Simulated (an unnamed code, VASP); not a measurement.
# Li2WN2 in VASP and in the unnamed code

INCAR

```
SYSTEM = Li2WN2
PREC = Accurate
ENCUT = 520
EDIFF = 1E-6
ISMEAR = 0
SIGMA = 0.1
LREAL = .False.
LASPH = .True.
NELM = 150
ALGO = Normal
ISIF = 2
LWAVE = .False.
LCHARG = .False.
ISPIN = 2
MAGMOM = 0 0 0.59 -0.04 -0.04
LORBIT = 11
LMAXMIX = 4
GGA = PE
NBANDS = 27
```

The input KPOINTS:

```
Automatic mesh
0
Gamma
  6 6 6
  0 0 0
```

File POSCAR:

```
Li2WN2
1.0
   -1.8387305900      1.8387305900      4.3006458500
    1.8387305900     -1.8387305900      4.3006458500
    1.8387305900      1.8387305900     -4.3006458500
Li W N
2 1 2
Direct
    0.3725999900      0.3725999900      0.0000000000
    0.6274000100      0.6274000100      0.0000000000
    0.0000000000      0.0000000000      0.0000000000
    0.7500000000      0.2500000000      0.5000000000
    0.2500000000      0.7500000000      0.5000000000
```

Input for the unnamed code:

```yaml
crystal:
  lattice:
    - [-1.83873059, 1.83873059, 4.30064585]
    - [1.83873059, -1.83873059, 4.30064585]
    - [1.83873059, 1.83873059, -4.30064585]
  atoms:
    - { symbol: Li, position: [0.37259999, 0.37259999, 0.0] }
    - { symbol: Li, position: [0.62740001, 0.62740001, 0.0] }
    - { symbol: W, position: [0.0, 0.0, 0.0] }
    - { symbol: "N", position: [0.75, 0.25, 0.5] }
    - { symbol: "N", position: [0.25, 0.75, 0.5] }
basis:
  ecutwfc: 420
kpoints:
  mp_grid: { grid: [6, 6, 6] }
hamiltonian:
  xc: pbe
scf:
  occupations: { method: gaussian, width: 0.1 }
  lower_state_search: "off"
output:
  forces: true
  stress: true
  eigenvalues: true
  populations: true
magnetization:
  spin_polarized: true
```

Change from the starting cell: species swapped into the ErSi2Os2 type (I4/mmm, No. 139).

Alike in both runs: task single point; functional PBE; k mesh 6 × 6 × 6; occupations gaussian, width 0.1 eV; collinear spin.

|  | VASP | unnamed code |
| --- | --- | --- |
| version | VASP 6.6.1 | unnamed code |
| potentials or method | VASP PAW PBE potentials, release 64 (Li_sv, W_sv, N) | scalar-relativistic, plane waves, PAW |
| plane-wave cutoff (eV) | 520 | 420 |
| valence electrons in the cell | 30 | 30 |

```csv
,VASP,unnamed code,unnamed code less VASP
gap on the k mesh at the Fermi level (eV),none,none,-
rms of the force components (eV/Å),0.617,0.616,-0.0004
net moment per atom (μB),0.13,0.13,0.000
size of the moment on the site where the two differ most (μB),0.57,0.54,-0.033
```

Site moments also hang on the region over which each program counts them. Atom by atom the forces differ by 0.000 eV/Å (rms over components). A gap of «none» marks a metal or a gap that the smearing closes. The functional is the same, so the differences come from potentials, cutoffs and numerics. The unnamed code's warnings: no starting moments.

The k mesh is coarse, so the values compare programs but aren't converged. Neither program's run includes spin-orbit coupling. Noted on VASP's run: the cutoff is under 1.25 times that of the potentials, so the pressure is a little rough.

Time and hardware:

|  | VASP | unnamed code |
| --- | --- | --- |
| wall time | not given | 7.1 s |
| run on | 1 core | 1 thread |
| processor | Intel Xeon 6975P-C (Granite Rapids) | Arm Neoverse V2 |
| launch command | `mpirun -np 1 vasp_std > vasp.out` | `dft run input.yaml --threads 1 --pin off --max-ram 2048MiB --backend cpu --events-out ev --progress --plain --runs-dir out` |

Each time is that of a single run on a shared host, so it is rough. A run may also have computed things that aren't shown. The unnamed code was a development build. These times show the scale of the cost.
